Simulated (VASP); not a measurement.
# SnS2 in VASP: single point with PBE+D3(BJ)

Aim: the single point of SnS2 with PBE+D3(BJ).

All numbers are computed with VASP 6.6.1; they aren't measurements. Logs are shortened: lines on timing, memory, paths and dates and some standing lists are left out, and cuts for length are marked.

### Step 1. The cell of the first run

The cell holds a slab with vacuum, 3 atoms: a = 3.709 Å, b = 3.709 Å, c = 24.320 Å, α = 90.00°, β = 90.00°, γ = 120.00°.

### Step 2. Single point, PBE+D3(BJ)

Contents of INCAR:

```
SYSTEM = SnS2
ALGO = Normal ; DIPOL = 0.5 0.5 0.362
EDIFF = 1E-6 ; ENCUT = 400
GGA = PE ; GGA_COMPAT = .FALSE.
IDIPOL = 3 ; ISIF = 2
ISMEAR = 0 ; IVDW = 12
LASPH = .TRUE. ; LCHARG = .FALSE.
LDIPOL = .TRUE. ; LREAL = .FALSE.
LWAVE = .FALSE. ; NBANDS = 20
NELM = 120 ; NELMDL = -8
PREC = Accurate ; SIGMA = 0.04
```

Contents of KPOINTS:

```
k-points
0
G
  12 12 1
  0 0 0
```

Contents of POSCAR:

```
SnS2
1.0
    3.7094705870      0.0000000000      0.0000000000
   -1.8547352935      3.2124957629      0.0000000000
    0.0000000000      0.0000000000     24.3200000000
S Sn
2 1
Direct
    0.3333333333      0.6666666667      0.3016415930
    0.6666666667      0.3333333333      0.4224267781
    0.0000000000      0.0000000000      0.3620208594
```

Potentials or basis: VASP PAW PBE potentials, release 64 (S, Sn_d).

The run is started by

```sh
> cat potpaw_PBE.64/S/POTCAR potpaw_PBE.64/Sn_d/POTCAR > POTCAR
> mpirun -np 1 vasp_std > vasp.out
```

OUTCAR:

```text
SYSTEM = SnS2
   EDIFF = 1E-6
   ENCUT = 400
   GGA = PE
   ISIF = 2
   ISMEAR = 0
   IVDW = 12
   LASPH = .TRUE.
   LREAL = .FALSE.
   NELM = 120
   NELMDL = -8
   PREC = Accurate
 IVDW          = 12

 ion  position               nearest neighbor table
   1  0.333  0.667  0.302-   3 2.60   3 2.60   3 2.60
   2  0.667  0.333  0.422-   3 2.60   3 2.60   3 2.60
   3  0.000  0.000  0.362-   1 2.60   1 2.60   1 2.60   2 2.60   2 2.60   2 2.60

  LATTYP: Found a hexagonal cell.
 ALAT       =     3.7094705870
 C/A-ratio  =     6.5561916262

  Lattice vectors:

 A1 = (   3.7094705870,   0.0000000000,   0.0000000000)
 A2 = (  -1.8547352935,   3.2124957629,   0.0000000000)
 A3 = (   0.0000000000,   0.0000000000,  24.3200000000)

Analysis of symmetry for initial positions (statically):
=====================================================================
 Subroutine PRICEL returns:
 Original cell was already a primitive cell.

 Routine SETGRP: Setting up the symmetry group for a
 hexagonal supercell.

 Subroutine GETGRP returns: Found  6 space group operations
 (whereof  6 operations were pure point group operations)
 out of a pool of 24 trial point group operations.

The static configuration has the point symmetry C_3v.

Analysis of symmetry for dynamics (positions and initial velocities):
=====================================================================
 Subroutine PRICEL returns:
 Original cell was already a primitive cell.

 Routine SETGRP: Setting up the symmetry group for a
 hexagonal supercell.

 Subroutine GETGRP returns: Found  6 space group operations
 (whereof  6 operations were pure point group operations)
 out of a pool of 24 trial point group operations.

The dynamic configuration has the point symmetry C_3v.

 Subroutine INISYM returns: Found  6 space group operations
 (whereof  6 operations are pure point group operations),
 and found     1 'primitive' translations

----------------------------------------------------------------------------------------

                                     Primitive cell

  volume of cell :     289.8131

  direct lattice vectors                    reciprocal lattice vectors
     3.709470587  0.000000000  0.000000000     0.269580248  0.155642229  0.000000000
    -1.854735294  3.212495763  0.000000000     0.000000000  0.311284457  0.000000000
     0.000000000  0.000000000 24.320000000     0.000000000  0.000000000  0.041118421

  length of vectors
     3.709470587  3.709470587 24.320000000     0.311284457  0.311284457  0.041118421

  position of ions in fractional coordinates (direct lattice)
     0.333333333  0.666666667  0.301641593
     0.666666667  0.333333333  0.422426778
     0.000000000  0.000000000  0.362020859

  ion indices of the primitive-cell ions
   primitive index   ion index
                 1           1
                 2           2
                 3           3

----------------------------------------------------------------------------------------

 KPOINTS: k-points

Automatic generation of k-mesh.
 Grid dimensions read from file:
 generate k-points for:   12   12    1

 Generating k-lattice:

  Cartesian coordinates                     Fractional coordinates (reciprocal lattice)
     0.022465021  0.012970186  0.000000000     0.083333333  0.000000000  0.000000000
     0.000000000  0.025940371  0.000000000     0.000000000  0.083333333  0.000000000
     0.000000000  0.000000000  0.041118421     0.000000000  0.000000000  1.000000000

  Length of vectors
     0.025940371  0.025940371  0.041118421

  Shift w.r.t. Gamma in fractional coordinates (k-lattice)
     0.000000000  0.000000000  0.000000000

 Subroutine IBZKPT returns following result:
 ===========================================

 Found     19 irreducible k-points:

 Following reciprocal coordinates:
            Coordinates               Weight
  0.000000  0.000000  0.000000      1.000000
  0.083333  0.000000  0.000000      6.000000
  0.166667  0.000000  0.000000      6.000000
  0.250000  0.000000  0.000000      6.000000
  0.333333  0.000000  0.000000      6.000000
  0.416667 -0.000000  0.000000      6.000000
[... 11 lines left out ...]
  0.333333  0.250000  0.000000     12.000000
  0.333333  0.333333  0.000000      2.000000
   k-points           NKPTS =     19   k-points in BZ     NKDIM =     19   number of bands    NBANDS=     20
   number of dos      NEDOS =    301   number of ions     NIONS =      3
   total plane-waves  NPLWV =  92160
   dimension x,y,z NGX =    24 NGY =   24 NGZ =  160
   dimension x,y,z NGXF=    48 NGYF=   48 NGZF=  320
   ions per type =               2   1
   NGX,Y,Z   is equivalent  to a cutoff of  10.76, 10.76, 10.94 a.u.
   NGXF,Y,Z  is equivalent  to a cutoff of  21.51, 21.51, 21.87 a.u.
 SYSTEM =  SnS2
   PREC   = accura    normal or accurate (medium, high low for compatibility)
   ISTART =      0    job   : 0-new  1-cont  2-samecut
   ICHARG =      2    charge: 1-file 2-atom 10-const
   ISPIN  =      1    spin polarized calculation?
   LNONCOLLINEAR =      F non collinear calculations
   LSORBIT =      F    spin-orbit coupling
   LASPH  =      T    aspherical Exc in radial PAW
   ENCUT  =  400.0 eV  29.40 Ry    5.42 a.u.   6.05  6.05 39.66*2*pi/ulx,y,z
   NELM   =    120;   NELMIN=  2; NELMDL= -8     # of ELM steps
   EDIFF  = 0.1E-05   stopping-criterion for ELM
   LREAL  =      F    real-space projection
   EDIFFG = 0.1E-04   stopping-criterion for IOM
   NSW    =      0    number of steps for IOM
   IBRION =     -1    ionic relax: 0-MD 1-quasi-New 2-CG
   NFREE  =      0    steps in history (QN), initial steepest desc. (CG)
   ISIF   =      2    stress and relaxation
   ISYM   =      2    0-nonsym 1-usesym 2-fastsym
   POTIM  = 0.5000    time-step for ionic-motion
   TEBEG  =    0.0;   TEEND  =   0.0 temperature during run
   PSTRESS=    0.0 pullay stress
   NELECT =      26.0000    total number of electrons
   NUPDOWN=      -1.0000    fix difference up-down
   EMIN   =  10.00;   EMAX   =-10.00  energy-range for DOS
   EFERMI =   0.00;   METHOD = LEGACY
   ISMEAR =     0;   SIGMA  =   0.04  broadening in eV -4-tet -1-fermi 0-gaus
   EFERMI_NEDOS =   21; number of points for ismear=-14 and -15
   IALGO  =     38    algorithm
   IMIX   =      4    mixing-type and parameters
     AMIX     =   0.40;   BMIX     =  1.00
     AMIX_MAG =   1.60;   BMIX_MAG =  1.00
  volume/ion in A,a.u.               =      96.60       651.92
  Fermi-wavevector in a.u.,A,eV,Ry     =   0.732869  1.384922  7.307656  0.537098
  Thomas-Fermi vector in A             =   1.825438
   LORBIT       =      0    0 simple, 1 ext, 2 COOP (PROOUT), +10 PAW based schemes
   GGA     = PE    functional components
   LHFCALC =     F    Hartree Fock is set to
   AEXX    =    0.0000 exact exchange contribution
   IVDW    =    12    specifies the selected vdW correction
   LEPSILON=     F    determine dielectric tensor
   LRPA    =     F    only Hartree local field effects (RPA)
 non-spin polarized calculation
 Gauss-broadening in eV      SIGMA  =   0.04
  energy-cutoff  :      400.00
  volume of cell :      289.81
 maximum number of plane-waves:      5346
   NGX = 13   NGY = 13   NGZ = 79

 dipolmoment           0.000000      0.000000     -0.000003 electrons x Angstroem

 number of electron      26.0000016 magnetization

 dipolmoment           0.000000      0.000000      0.000119 electrons x Angstroem

 Free energy of the ion-electron system (eV)
  ---------------------------------------------------
  ext. energy  EPLUGINS =         0.00000000
  ---------------------------------------------------
  free energy    TOTEN  =       -13.21276110 eV

  energy without entropy =      -13.21276110  energy(sigma->0) =      -13.21276110

 E-fermi :  -3.9575     XC(G=0):  -2.7052

 val. band max:       -4.1868026395   @ k =   0.1667   0.0000   0.0000
 cond. band min:      -2.5890555423   @ k =   0.5000   0.0000   0.0000
 fundamental gap:      1.5977470972
 Fermi energy:        -3.9575038101

 k-point     1 :       0.0000    0.0000    0.0000
  band No.  band energies     occupation
      1     -24.9011      2.00000
      2     -24.9011      2.00000
      3     -24.8685      2.00000
      4     -24.8441      2.00000
      5     -24.8441      2.00000
      6     -17.4118      2.00000
[... 12 lines left out ...]
     19       2.2768      0.00000
     20       2.8530      0.00000

 k-point     2 :       0.0833    0.0000    0.0000
  band No.  band energies     occupation
      1     -24.9048      2.00000
      2     -24.8976      2.00000
      3     -24.8659      2.00000
      4     -24.8464      2.00000
      5     -24.8438      2.00000
      6     -17.3386      2.00000
[... 12 lines left out ...]
     19       2.4332      0.00000
     20       2.9731      0.00000

 k-point     3 :       0.1667    0.0000    0.0000
  band No.  band energies     occupation
      1     -24.9161      2.00000
      2     -24.8891      2.00000
      3     -24.8596      2.00000
      4     -24.8504      2.00000
      5     -24.8418      2.00000
      6     -17.1233      2.00000
[... 12 lines left out ...]
     19       2.8307      0.00000
     20       3.3038      0.00000

 k-point     4 :       0.2500    0.0000    0.0000
  band No.  band energies     occupation
      1     -24.9331      2.00000
      2     -24.8809      2.00000
      3     -24.8626      2.00000
      4     -24.8428      2.00000
      5     -24.8357      2.00000
      6     -16.7809      2.00000
[... 314 lines left out ...]
 k-point    18 :       0.3333    0.2500    0.0000
  band No.  band energies     occupation
      1     -24.9384      2.00000
      2     -24.9048      2.00000
      3     -24.8533      2.00000
      4     -24.8336      2.00000
      5     -24.8212      2.00000
      6     -15.4268      2.00000
[... 12 lines left out ...]
     19       4.8867      0.00000
     20       5.2133      0.00000

 k-point    19 :       0.3333    0.3333    0.0000
  band No.  band energies     occupation
      1     -24.9221      2.00000
      2     -24.9220      2.00000
      3     -24.8411      2.00000
      4     -24.8411      2.00000
      5     -24.8251      2.00000
      6     -15.1900      2.00000
[... 12 lines left out ...]
     19       4.9992      0.00000
     20       5.0014      0.00000

------------------------ aborting loop because EDIFF is reached ----------------------------------------

 vacuum level on the upper side and lower side of the slab       (xc-potential included)        -0.011        -0.013

 Edisp (eV)   -0.68021

 E8    (eV) :    -0.2983

  FORCE on cell =-STRESS in cart. coord.  units (eV):
  Direction    XX          YY          ZZ          XY          YZ          ZX
  --------------------------------------------------------------------------------------
  -------------------------------------------------------------------------------------
  Total      -0.84066    -0.84066    -0.04511     0.00000    -0.00000    -0.00000
  in kB      -4.64744    -4.64744    -0.24940     0.00000    -0.00000    -0.00000
  external pressure =       -3.18 kB  Pullay stress =        0.00 kB

 VOLUME and BASIS-vectors are now :
 -----------------------------------------------------------------------------
  energy-cutoff  :      400.00
  volume of cell :      289.81
      direct lattice vectors                 reciprocal lattice vectors
     3.709470587  0.000000000  0.000000000     0.269580248  0.155642229  0.000000000
    -1.854735294  3.212495763  0.000000000     0.000000000  0.311284457  0.000000000
     0.000000000  0.000000000 24.320000000     0.000000000  0.000000000  0.041118421

 POSITION                                       TOTAL-FORCE (eV/Angst)
 -----------------------------------------------------------------------------------
     -0.00000      2.14166      7.33592        -0.000000      0.000000      0.003073
      1.85474      1.07083     10.27342         0.000000      0.000000     -0.009116
      0.00000      0.00000      8.80435        -0.000000      0.000000      0.006044
 -----------------------------------------------------------------------------------
    total drift:                               -0.000000     -0.000000      0.000220

  FREE ENERGIE OF THE ION-ELECTRON SYSTEM (eV)
  ---------------------------------------------------
  free  energy   TOTEN  =       -13.8929690193 eV

  energy  without entropy=      -13.8929690193  energy(sigma->0) =      -13.89296902

 vacuum level on the upper side and lower side of the slab         2.590         2.589
```

It took 85 s on 1 thread of Intel Xeon 8481C, shared host; peak memory 0.32 GiB.

Results:

```
Free energy                : -13.8930 eV
Largest force              : 0.009 eV/Å
Band gap on the k mesh     : 1.60 eV (least direct gap 1.82 eV)
Dispersion energy per atom : -0.227 eV
```

Forces on the atoms (eV/Å):
```
S    0.000  0.000  0.003
S    0.000  0.000 -0.009
Sn   0.000  0.000  0.006
```

Levels at points of the mesh, in eV from the valence-band top:
```
           k point  band 9  band 10  band 11  band 12  band 13  band 14  band 15  band 16  band 17  band 18
(0.00, 0.00, 0.00)   -0.69    -0.48    -0.48    -0.11    -0.11     2.32     3.78     5.40     5.40     6.45
(0.50, 0.00, 0.00)   -4.13    -2.18    -1.88    -0.40    -0.22     1.60     4.82     6.47     6.53     6.68
```

Caveat: spin-orbit coupling is left out, which moves the levels of the heavy elements.
